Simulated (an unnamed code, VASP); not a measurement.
Pt in VASP and in the unnamed code

The input POSCAR:

```
Pt
1.0
    2.8296822562      0.0000000000      0.0000000000
   -1.4148411281      2.4505767185      0.0000000000
    0.0000000000      0.0000000000      4.7921340000
Pt
2
Direct
    0.6666666667      0.3333333333      0.7500000000
    0.3333333333      0.6666666667      0.2500000000
```

File INCAR.step1:

```
  PREC = Accurate
  ENCUT = 520
  ISMEAR = 0
  SIGMA = 0.15
  LREAL = F
  LASPH = T
  NELM = 100
  NBANDS = 17
  GGA = PE
  ALGO = Normal
  EDIFF = 1E-4
  LWAVE = T
  LCHARG = F
```

The input INCAR.step2:

```
  PREC = Accurate
  ENCUT = 520
  EDIFF = 1E-7
  ISMEAR = 0
  SIGMA = 0.15
  LREAL = F
  LASPH = T
  NELM = 100
  ALGO = Normal
  ISIF = 2
  LWAVE = F
  LCHARG = F
  METAGGA = R2SCAN
  LMIXTAU = T
  NBANDS = 17
  ISTART = 1
```

The input KPOINTS:

```
Automatic mesh
0
Gamma
  18 18 10
```

Input for the unnamed code:

```yaml
crystal:
  lattice:
    - [2.8296822562, 0.0, 0.0]
    - [-1.4148411281, 2.4505767185, 0.0]
    - [0.0, 0.0, 4.792134]
  atoms:
    - { symbol: Pt, position: [0.6666666667, 0.3333333333, 0.75] }
    - { symbol: Pt, position: [0.3333333333, 0.6666666667, 0.25] }
basis:
  ecutwfc: 500
kpoints:
  mp_grid: { grid: [18, 18, 10] }
hamiltonian:
  xc: r2scan
scf:
  occupations: { method: gaussian, width: 0.15 }
output:
  forces: true
  stress: true
  eigenvalues: true
```

Change from the starting cell: strain +0.025 along x and y, +0.000 along z, atoms carried along.

Alike in both runs: task single point; functional r2SCAN; k mesh 18 × 18 × 10; occupations gaussian, width 0.15 eV; no spin polarisation.

|  | VASP | unnamed code |
| --- | --- | --- |
| version | VASP 6.6.1 | unnamed code |
| potentials or method | VASP PAW PBE potentials, release 64 (Pt) | scalar-relativistic, plane waves, PAW |
| plane-wave cutoff (eV) | 520 | 500 |
| valence electrons in the cell | 20 | 36 |

The unnamed code gave:

- gap on the k mesh at the Fermi level (eV): none
- pressure (GPa): -16.6
- traceless stress, the component that is largest in VASP (GPa): 3.81

**Question.** Which values does VASP return?

**Answer.** gap on the k mesh at the Fermi level (eV): none; pressure (GPa): -16.2; traceless stress, the component that is largest in VASP (GPa): 3.66.

VASP's potentials were made for PBE, not for r2SCAN. A gap of «none» marks a metal or a gap that the smearing closes. The functional is the same, so the differences come from potentials, cutoffs and numerics. VASP's potentials hold 20 valence electrons a cell and the unnamed code's 36, so a difference there can come from the potentials and not from the codes.

Spin-orbit coupling is off throughout.

Time and hardware:

|  | VASP | unnamed code |
| --- | --- | --- |
| wall time | not given | 28 s |
| run on | 1 core | 1 thread |
| processor | AMD EPYC 9R45 (Zen 5) | Intel Xeon at 2.5 GHz (Skylake/Cascade Lake) |
| launch command | `mpirun -np 1 vasp_std > vasp.out` | `dft run input.yaml --threads 1 --pin off --max-ram 2560MiB --backend cpu --events-out ev --progress --plain --runs-dir out` |

Each run was timed once on a host shared with other jobs, which can slow it. A run may also have computed things that aren't shown. The unnamed code was a development build.
